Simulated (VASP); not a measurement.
# ZnCu2SnSe4 (I-4) in VASP: notebook

ZnCu2SnSe4 is run at these levels: PBE; tasks: single point.

All numbers are computed with VASP 6.6.1; they aren't measurements. Logs are shortened: lines on timing, memory, paths and dates and some standing lists are left out, and cuts for length are marked.

### Step 1. The cell of the first run

It takes space group I-4 (No. 82, tetragonal). The conventional cell has a = 5.647 Å, b = 5.647 Å, c = 11.287 Å, α = 90.00°, β = 90.00°, γ = 90.00°. Cu (site symmetry -4) has 4 Se at 2.39 Å within 3.2 Å. Within 3.1 Å of Cu (site symmetry -4) lie 4 Se at 2.38 Å. Zn (site symmetry -4) has 4 Se at 2.44 Å within 3.2 Å. Within 3.4 Å of Sn (site symmetry -4) lie 4 Se at 2.57 Å. Within 3.1 Å of Se (site symmetry 1) lie 2 Cu at 2.38 to 2.39 Å and 1 Zn at 2.44 Å and 1 Sn at 2.57 Å.

### Step 2. Single point, PBE (22.49 Å³/atom)

Contents of INCAR:

```
SYSTEM = ZnCu2SnSe4
PREC = Accurate ; ENCUT = 520
EDIFF = 1E-6 ; ISMEAR = -1
SIGMA = 0.02 ; LREAL = .False.
LASPH = .True. ; NELM = 100
ALGO = Normal ; ISIF = 2
LWAVE = .False. ; LCHARG = .False.
GGA = PE ; NBANDS = 46
```

Contents of KPOINTS:

```
Automatic mesh
0
Gamma
  6 6 6
  0 0 0
```

Contents of POSCAR:

```
ZnCu2SnSe4
1.0
   -2.8233588680      2.8233588680      5.6434326749
    2.8233588680     -2.8233588680      5.6434326749
    2.8233588680      2.8233588680     -5.6434326749
Cu Zn Sn Se
2 1 1 4
Direct
    0.0000000000      0.0000000000      0.0000000000
    0.7500000000      0.2500000000      0.5000000000
    0.2500000000      0.7500000000      0.5000000000
    0.5000000000      0.5000000000      0.0000000000
    0.1009140144      0.6294170945      0.9907029608
    0.3705829055      0.3612858664      0.4714969199
    0.6387141336      0.1102110536      0.0092970392
    0.8897889464      0.8990859856      0.5285030801
```

Potentials or basis: VASP PAW PBE potentials, release 64 (Cu, Zn, Sn_d, Se).

Run with:

```console
> cat potpaw_PBE.64/Cu/POTCAR potpaw_PBE.64/Zn/POTCAR potpaw_PBE.64/Sn_d/POTCAR potpaw_PBE.64/Se/POTCAR > POTCAR
> mpirun -np 1 vasp_std > vasp.out
```

OUTCAR:

```text
SYSTEM = ZnCu2SnSe4
   PREC = Accurate
   ENCUT = 520
   EDIFF = 1E-6
   ISMEAR = -1
   LREAL = .False.
   LASPH = .True.
   NELM = 100
   ISIF = 2
   GGA = PE

 ion  position               nearest neighbor table
   1  0.000  0.000  0.000-   5 2.39   8 2.39   6 2.39   7 2.39
   2  0.750  0.250  0.500-   7 2.38   5 2.38   8 2.38   6 2.38
   3  0.250  0.750  0.500-   6 2.44   7 2.44   8 2.44   5 2.44
   4  0.500  0.500  0.000-   7 2.57   5 2.57   8 2.57   6 2.57
   5  0.101  0.629  0.991-   2 2.38   1 2.39   3 2.44   4 2.57
   6  0.371  0.361  0.471-   2 2.38   1 2.39   3 2.44   4 2.57
   7  0.639  0.110  0.009-   2 2.38   1 2.39   3 2.44   4 2.57
   8  0.890  0.899  0.529-   2 2.38   1 2.39   3 2.44   4 2.57

  LATTYP: Found a body centered tetragonal cell.
 ALAT       =     5.6467177360
 C/A-ratio  =     1.9988364706

  Lattice vectors:

 A1 = (  -2.8233588680,   2.8233588680,   5.6434326749)
 A2 = (   2.8233588680,  -2.8233588680,   5.6434326749)
 A3 = (   2.8233588680,   2.8233588680,  -5.6434326749)

Analysis of symmetry for initial positions (statically):
=====================================================================
 Subroutine PRICEL returns:
 Original cell was already a primitive cell.

 Routine SETGRP: Setting up the symmetry group for a
 body centered tetragonal supercell.

 Subroutine GETGRP returns: Found  4 space group operations
 (whereof  4 operations were pure point group operations)
 out of a pool of 16 trial point group operations.

The static configuration has the point symmetry S_4 .

Analysis of symmetry for dynamics (positions and initial velocities):
=====================================================================
 Subroutine PRICEL returns:
 Original cell was already a primitive cell.

 Routine SETGRP: Setting up the symmetry group for a
 body centered tetragonal supercell.

 Subroutine GETGRP returns: Found  4 space group operations
 (whereof  4 operations were pure point group operations)
 out of a pool of 16 trial point group operations.

The dynamic configuration has the point symmetry S_4 .

 Subroutine INISYM returns: Found  4 space group operations
 (whereof  4 operations are pure point group operations),
 and found     1 'primitive' translations

----------------------------------------------------------------------------------------

                                     Primitive cell

  volume of cell :     179.9432

  direct lattice vectors                    reciprocal lattice vectors
    -2.823358868  2.823358868  5.643432675     0.000000000  0.177094030  0.088598559
     2.823358868 -2.823358868  5.643432675     0.177094030  0.000000000  0.088598559
     2.823358868  2.823358868 -5.643432675     0.177094030  0.177094030  0.000000000

  length of vectors
     6.913106606  6.913106606  6.913106606     0.198020201  0.198020201  0.250448779

  position of ions in fractional coordinates (direct lattice)
     0.000000000  0.000000000  0.000000000
     0.750000000  0.250000000  0.500000000
     0.250000000  0.750000000  0.500000000
     0.500000000  0.500000000  0.000000000
     0.100914014  0.629417094  0.990702961
     0.370582906  0.361285866  0.471496920
     0.638714134  0.110211054  0.009297039
     0.889788946  0.899085986  0.528503080

  ion indices of the primitive-cell ions
   primitive index   ion index
                 1           1
                 2           2
                 3           3
                 4           4
                 5           5
                 6           6
                 7           7
                 8           8

----------------------------------------------------------------------------------------

 KPOINTS: Automatic mesh

Automatic generation of k-mesh.
 Grid dimensions read from file:
 generate k-points for:    6    6    6

 Generating k-lattice:

  Cartesian coordinates                     Fractional coordinates (reciprocal lattice)
     0.000000000  0.029515672  0.014766426     0.166666667  0.000000000 -0.000000000
     0.029515672  0.000000000  0.014766426     0.000000000  0.166666667 -0.000000000
     0.029515672  0.029515672  0.000000000     0.000000000  0.000000000  0.166666667

  Length of vectors
     0.033003367  0.033003367  0.041741463

  Shift w.r.t. Gamma in fractional coordinates (k-lattice)
     0.000000000  0.000000000  0.000000000

 Subroutine IBZKPT returns following result:
 ===========================================

 Found     36 irreducible k-points:

 Following reciprocal coordinates:
            Coordinates               Weight
  0.000000  0.000000  0.000000      1.000000
  0.166667 -0.000000  0.000000      8.000000
  0.333333 -0.000000  0.000000      8.000000
  0.500000  0.000000  0.000000      4.000000
  0.166667  0.166667  0.000000      8.000000
  0.333333  0.166667  0.000000      8.000000
[... 16 lines left out ...]
  0.333333 -0.333333  0.166667      4.000000
 -0.166667  0.333333  0.166667      8.000000
 [... further k-points ...]
   k-points           NKPTS =     36   k-points in BZ     NKDIM =     36   number of bands    NBANDS=     46
   number of dos      NEDOS =    301   number of ions     NIONS =      8
   total plane-waves  NPLWV = 157464
   dimension x,y,z NGX =    54 NGY =   54 NGZ =   54
   dimension x,y,z NGXF=   108 NGYF=  108 NGZF=  108
   ions per type =               2   1   1   4
   NGX,Y,Z   is equivalent  to a cutoff of  12.99, 12.99, 12.99 a.u.
   NGXF,Y,Z  is equivalent  to a cutoff of  25.97, 25.97, 25.97 a.u.
 SYSTEM =  ZnCu2SnSe4
   PREC   = accura    normal or accurate (medium, high low for compatibility)
   ISTART =      0    job   : 0-new  1-cont  2-samecut
   ICHARG =      2    charge: 1-file 2-atom 10-const
   ISPIN  =      1    spin polarized calculation?
   LNONCOLLINEAR =      F non collinear calculations
   LSORBIT =      F    spin-orbit coupling
   LASPH  =      T    aspherical Exc in radial PAW
   ENCUT  =  520.0 eV  38.22 Ry    6.18 a.u.  12.85 12.85 12.85*2*pi/ulx,y,z
   NELM   =    100;   NELMIN=  2; NELMDL= -5     # of ELM steps
   EDIFF  = 0.1E-05   stopping-criterion for ELM
   LREAL  =      F    real-space projection
   EDIFFG = 0.1E-04   stopping-criterion for IOM
   NSW    =      0    number of steps for IOM
   IBRION =     -1    ionic relax: 0-MD 1-quasi-New 2-CG
   NFREE  =      0    steps in history (QN), initial steepest desc. (CG)
   ISIF   =      2    stress and relaxation
   ISYM   =      2    0-nonsym 1-usesym 2-fastsym
   POTIM  = 0.5000    time-step for ionic-motion
   TEBEG  =    0.0;   TEEND  =   0.0 temperature during run
   PSTRESS=    0.0 pullay stress
   NELECT =      72.0000    total number of electrons
   NUPDOWN=      -1.0000    fix difference up-down
   EMIN   =  10.00;   EMAX   =-10.00  energy-range for DOS
   EFERMI =   0.00;   METHOD = LEGACY
   ISMEAR =    -1;   SIGMA  =   0.02  broadening in eV -4-tet -1-fermi 0-gaus
   EFERMI_NEDOS =   21; number of points for ismear=-14 and -15
   IALGO  =     38    algorithm
   IMIX   =      4    mixing-type and parameters
     AMIX     =   0.40;   BMIX     =  1.00
     AMIX_MAG =   1.60;   BMIX_MAG =  1.00
  volume/ion in A,a.u.               =      22.49       151.79
  Fermi-wavevector in a.u.,A,eV,Ry     =   1.206351  2.279674 19.800336  1.455284
  Thomas-Fermi vector in A             =   2.342021
   LORBIT       =      0    0 simple, 1 ext, 2 COOP (PROOUT), +10 PAW based schemes
   GGA     = PE    functional components
   LHFCALC =     F    Hartree Fock is set to
   AEXX    =    0.0000 exact exchange contribution
   IVDW    =     0    specifies the selected vdW correction
   LEPSILON=     F    determine dielectric tensor
   LRPA    =     F    only Hartree local field effects (RPA)
 non-spin polarized calculation
  energy-cutoff  :      520.00
  volume of cell :      179.94
 maximum number of plane-waves:      4909
 NGX is ok and might be reduce to    54

 number of electron      72.0000024 magnetization

 Free energy of the ion-electron system (eV)
  ---------------------------------------------------
  ext. energy  EPLUGINS =         0.00000000
  ---------------------------------------------------
  free energy    TOTEN  =       -29.44094418 eV

  energy without entropy =      -29.44057650  energy(sigma->0) =      -29.44076034

 E-fermi :   4.2289     XC(G=0):  -9.5833

 val. band max:        4.2021141796   @ k =   0.0000   0.0000   0.0000
 cond. band min:       4.2323112253   @ k =   0.0000   0.0000   0.0000
 fundamental gap:      0.0301970457
 Fermi energy:         4.2288888118

 k-point     1 :       0.0000    0.0000    0.0000
  band No.  band energies     occupation
      1     -18.0613      2.00000
      2     -18.0576      2.00000
      3     -18.0576      2.00000
      4     -17.9996      2.00000
      5     -17.9957      2.00000
      6     -10.2960      2.00000
[... 38 lines left out ...]
     45       9.2979      0.00000
     46       9.8260      0.00000

 k-point     2 :       0.1667   -0.0000    0.0000
  band No.  band energies     occupation
      1     -18.0613      2.00000
      2     -18.0577      2.00000
      3     -18.0576      2.00000
      4     -17.9995      2.00000
      5     -17.9956      2.00000
      6     -10.2109      2.00000
[... 38 lines left out ...]
     45       9.3413      0.00000
     46       9.8258      0.00000

 k-point     3 :       0.3333   -0.0000    0.0000
  band No.  band energies     occupation
      1     -18.0615      2.00000
      2     -18.0578      2.00000
      3     -18.0576      2.00000
      4     -17.9993      2.00000
      5     -17.9956      2.00000
      6      -9.9768      2.00000
[... 1018 lines left out ...]
     45       9.9703      0.00000
     46      10.3353      0.00000

 k-point    24 :      -0.1667    0.3333    0.1667
  band No.  band energies     occupation
      1     -18.0615      2.00000
      2     -18.0579      2.00000
      3     -18.0576      2.00000
      4     -17.9992      2.00000
      5     -17.9955      2.00000
      6      -9.7553      2.00000
[... 38 lines left out ...]
     45       9.9687      0.00000
     46      10.1782      0.00000

 [... further k-points ...]

------------------------ aborting loop because EDIFF is reached ----------------------------------------

  FORCE on cell =-STRESS in cart. coord.  units (eV):
  Direction    XX          YY          ZZ          XY          YZ          ZX
  --------------------------------------------------------------------------------------
  -------------------------------------------------------------------------------------
  Total        4.8082352      4.8082352      4.8019691     -0.0000000      0.0000000      0.0000000
  in kB       42.8115326     42.8115326     42.7557408     -0.0000004      0.0000000      0.0000000
  external PRESSURE =      42.7929354 kB  Pullay stress =       0.0000000 kB

 VOLUME and BASIS-vectors are now :
 -----------------------------------------------------------------------------
  energy-cutoff  :      520.00
  volume of cell :      179.94
      direct lattice vectors                 reciprocal lattice vectors
    -2.823358868  2.823358868  5.643432675     0.000000000  0.177094030  0.088598559
     2.823358868 -2.823358868  5.643432675     0.177094030  0.000000000  0.088598559
     2.823358868  2.823358868 -5.643432675     0.177094030  0.177094030  0.000000000

 POSITION                                       TOTAL-FORCE (eV/Angst)
 -----------------------------------------------------------------------------------
      0.00000      0.00000      0.00000         0.000000     -0.000000     -0.000000
     -0.00000      2.82336      2.82172         0.000000     -0.000000     -0.000000
      2.82336     -0.00000      2.82172         0.000000     -0.000000     -0.000000
      0.00000      0.00000      5.64343         0.000000     -0.000000     -0.000000
      4.28926      1.30496     -1.46939         0.056205     -0.046300     -0.050653
      1.30496      1.35745      1.46939        -0.046300     -0.056205      0.050653
     -1.46590      1.51840      4.17404        -0.056205      0.046300     -0.050653
      1.51840      1.46590      7.11282         0.046300      0.056205      0.050653
 -----------------------------------------------------------------------------------
    total drift:                               -0.000008     -0.000007     -0.000009

  FREE ENERGIE OF THE ION-ELECTRON SYSTEM (eV)
  ---------------------------------------------------
  free  energy   TOTEN  =       -29.4409441766 eV

  energy  without entropy=      -29.4405765045  energy(sigma->0) =      -29.44076034
```

Run time: 17 min. Hardware: 1 thread of Oxide Virtual Turin-like, shared host; peak memory 0.57 GiB.

What came out:

```
Free energy            : -29.4409 eV
Pressure               : 4.3 GPa
Largest force          : 0.089 eV/Å
Band gap on the k mesh : 0.03 eV
```

Forces in eV/Å, atoms in the order of the input:
```
Cu   0.000  0.000  0.000
Cu   0.000  0.000  0.000
Zn   0.000  0.000  0.000
Sn   0.000  0.000  0.000
Se   0.056 -0.046 -0.051
Se  -0.046 -0.056  0.051
Se  -0.056  0.046 -0.051
Se   0.046  0.056  0.051
```

Caveat: the cell stands under pressure; semilocal functionals underestimate gaps, and a narrow one can read as zero; spin-orbit coupling is left out, which moves the levels of the heavy elements. A k mesh can miss the band edges.

### Step 3. Single point, PBE

This run uses another cell than the first one, of 23.11 Å³/atom.

Contents of INCAR:

```
SYSTEM = ZnCu2SnSe4
  PREC = Accurate
  ENCUT = 520
  EDIFF = 1E-6
  ISMEAR = -1
  SIGMA = 0.02
  LREAL = .False.
  LASPH = .True.
  NELM = 100
  ALGO = Normal
  ISIF = 2
  LWAVE = .False.
  LCHARG = .True.
  GGA = PE
  LELF = .True.
  LVHAR = .True.
  NBANDS = 46
```

KPOINTS is that of step 2.

Contents of POSCAR:

```
ZnCu2SnSe4
1.0
   -2.8497024633      2.8497024633      5.6917566457
    2.8497024633     -2.8497024633      5.6917566457
    2.8497024633      2.8497024633     -5.6917566457
Cu Zn Sn Se
2 1 1 4
Direct
    0.0000000000      0.0000000000      0.0000000000
    0.7500000000      0.2500000000      0.5000000000
    0.2500000000      0.7500000000      0.5000000000
    0.5000000000      0.5000000000      0.0000000000
    0.1033254123      0.6291550772      0.9923444390
    0.3708449228      0.3631893618      0.4741703351
    0.6368106382      0.1109809733      0.0076555610
    0.8890190267      0.8966745877      0.5258296649
```

Potentials or basis: VASP PAW PBE potentials, release 64 (Cu, Zn, Sn_d, Se).

Run with:

```console
> cat potpaw_PBE.64/Cu/POTCAR potpaw_PBE.64/Zn/POTCAR potpaw_PBE.64/Sn_d/POTCAR potpaw_PBE.64/Se/POTCAR > POTCAR
> mpirun -np 1 vasp_std > vasp.out
```

It took 12 min on 1 thread of Oxide Virtual Turin-like, shared host; peak memory 0.58 GiB.

The run converged. Its results:

- Free energy: -29.5382 eV
- Pressure: 2.4 GPa
- Largest force: 0.147 eV/Å
- Band gap on the k mesh: 0.04 eV

Forces on the atoms (eV/Å):
```
Cu   0.000  0.000  0.000
Cu   0.000  0.000  0.000
Zn   0.000  0.000  0.000
Sn   0.000  0.000  0.000
Se   0.053 -0.125 -0.057
Se  -0.125 -0.053  0.057
Se  -0.053  0.125 -0.057
Se   0.125  0.053  0.057
```

Levels at points of the mesh, in eV from the valence-band top:
| k point | band 32 | band 33 | band 34 | band 35 | band 36 | band 37 | band 38 | band 39 | band 40 | band 41 |
| --- | --- | --- | --- | --- | --- | --- | --- | --- | --- | --- |
| (0.00, 0.00, 0.00) | -1.68 | -1.54 | -0.16 | 0.00 | 0.00 | 0.04 | 1.76 | 2.36 | 3.46 | 3.46 |
| (0.50, 0.00, 0.00) | -1.42 | -1.23 | -1.17 | -1.09 | -0.55 | 1.42 | 2.83 | 2.96 | 3.90 | 3.98 |
| (0.50, 0.50, 0.00) | -1.25 | -0.86 | -0.74 | -0.53 | -0.38 | 0.27 | 1.86 | 2.68 | 3.74 | 3.90 |
| (0.50, 0.50, 0.50) | -1.29 | -1.13 | -1.13 | -0.90 | -0.90 | 0.98 | 1.80 | 1.80 | 2.07 | 2.89 |

Caveat: semilocal functionals underestimate gaps, and a narrow one can read as zero; spin-orbit coupling is left out, which moves the levels of the heavy elements.

### Step 4. Single point, PBE (23.21 Å³/atom)

This run uses another cell than the first one, of 23.21 Å³/atom.

Contents of INCAR:

```
SYSTEM = ZnCu2SnSe4
PREC = Accurate ; ENCUT = 520
EDIFF = 1E-6 ; ISMEAR = -1
SIGMA = 0.02 ; LREAL = .FALSE.
LASPH = .TRUE. ; NELM = 100
ALGO = Normal ; ISIF = 2
LWAVE = .FALSE. ; LCHARG = .FALSE.
GGA = PE ; NBANDS = 46
```

Contents of KPOINTS:

```
Automatic mesh
0
G
  6 6 6
  0 0 0
```

Contents of POSCAR:

```
ZnCu2SnSe4
1.0
   -2.8530806192      2.8530806192      5.7028415951
    2.8530806192     -2.8530806192      5.7028415951
    2.8530806192      2.8530806192     -5.7028415951
Cu Zn Sn Se
2 1 1 4
Direct
    0.0000000000      0.0000000000      0.0000000000
    0.7500000000      0.2500000000      0.5000000000
    0.2500000000      0.7500000000      0.5000000000
    0.5000000000      0.5000000000      0.0000000000
    0.1009140144      0.6294170945      0.9907029608
    0.3705829055      0.3612858664      0.4714969199
    0.6387141336      0.1102110536      0.0092970392
    0.8897889464      0.8990859856      0.5285030801
```

Run with:

```console
> cat potpaw_PBE.64/Cu/POTCAR potpaw_PBE.64/Zn/POTCAR potpaw_PBE.64/Sn_d/POTCAR potpaw_PBE.64/Se/POTCAR > POTCAR
> mpirun -np 1 vasp_std > vasp.out
```

Wall time 12 min (1 thread of Oxide Virtual Turin-like, shared host); peak memory 0.57 GiB.

Results (log left out):

* Free energy: -29.5536 eV
* Pressure: 2.0 GPa
* Largest force: 0.034 eV/Å
* Band gap on the k mesh: 0.03 eV

Forces in eV/Å, atoms in the order of the input:
```
Cu   0.000  0.000  0.000
Cu   0.000  0.000  0.000
Zn   0.000  0.000  0.000
Sn   0.000  0.000  0.000
Se   0.022 -0.014 -0.021
Se  -0.014 -0.022  0.021
Se  -0.022  0.014 -0.021
Se   0.014  0.022  0.021
```

Levels at points of the mesh, in eV from the valence-band top:
```csv
k point,band 34,band 35,band 36,band 37,band 38,band 39
"(0.00, 0.00, 0.00)",-0.21,0.00,0.00,0.03,1.74,2.31
"(0.50, 0.00, 0.00)",-1.19,-1.10,-0.56,1.36,2.79,2.94
"(0.50, 0.50, 0.00)",-0.75,-0.54,-0.39,0.20,1.84,2.65
"(0.50, 0.50, 0.50)",-1.14,-0.91,-0.91,0.90,1.79,1.79
```

Caveat: semilocal functionals underestimate gaps, and a narrow one can read as zero; spin-orbit coupling is left out, which moves the levels of the heavy elements.

### Step 5. Overview

```tsv
cell	gap on the mesh (eV)	pressure (GPa)	largest force (eV/Å)
a = 6.913 Å, angles 131.8, 131.8, 70.6°, 8 atoms, atomic positions A	0.03	4.3	0.09
a = 6.974 Å, angles 131.8, 131.8, 70.6°, 8 atoms, atomic positions B	0.04	2.4	0.15
a = 6.986 Å, angles 131.8, 131.8, 70.6°, 8 atoms, atomic positions A	0.03	2.0	0.03
```

Alike in all rows: task single point; level PBE; potentials or basis VASP PAW PBE potentials, release 64 (Cu, Zn, Sn_d, Se); no spin polarisation; k mesh 6 × 6 × 6; cutoff (eV) 520; smearing fermi-dirac 0.02 eV.

Caveats: semilocal functionals underestimate gaps, and a narrow one can read as zero; spin-orbit coupling is left out, which moves the levels of the heavy elements; the cell stands under pressure (at least some runs).

Absolute energies hang on the potentials; compare differences alone.
